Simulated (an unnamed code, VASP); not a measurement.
**Two plane-wave programs on CuRe2**

```
Cu Re
1.0
     4.47798    0.00000    0.00000
    -2.23899    3.87804    0.00000
     0.00000    0.00000    2.53175
Cu Re
1 2
Direct
  0.00000 0.00000 0.00000
  0.33333 0.66667 0.50000
  0.66667 0.33333 0.50000
```

Alike in both runs: functional PBE; k mesh 12 × 12 × 18; occupations gaussian, width 0.1 eV; no spin polarisation.

The unnamed code relaxed the structure, and its values are those at the end. VASP's run is a single point on that final structure, the one shown.

|  | VASP | unnamed code |
| --- | --- | --- |
| version | VASP 6.6.1 | unnamed code |
| potentials or method | VASP PAW PBE potentials, release 64 (Cu, Re) | scalar-relativistic, plane waves, PAW |
| plane-wave cutoff (eV) | 520 | 420 |
| valence electrons in the cell | 25 | 49 |

```tsv
	VASP	unnamed code	unnamed code less VASP
gap on the k mesh at the Fermi level (eV)	none	none	-
pressure (GPa)	-0.9	0.0	+0.86
```

A gap of «none» marks a metal or a gap that the smearing closes. VASP's potentials hold 25 valence electrons a cell and the unnamed code's 49, so a difference there can come from the potentials and not from the codes.

Neither program's run includes spin-orbit coupling.

How long it took:

- unnamed code: 103 s of wall time on 1 thread of an Intel Xeon 6975P-C (Granite Rapids), started by `dft run input.yaml --threads 1 --pin off --max-ram 2560MiB --backend cpu --events-out ev --progress --plain --runs-dir out`.

Each run was timed once on a host shared with other jobs, which can slow it. The unnamed code's time covers its whole relaxation, of 15 steps. The unnamed code was a development build.
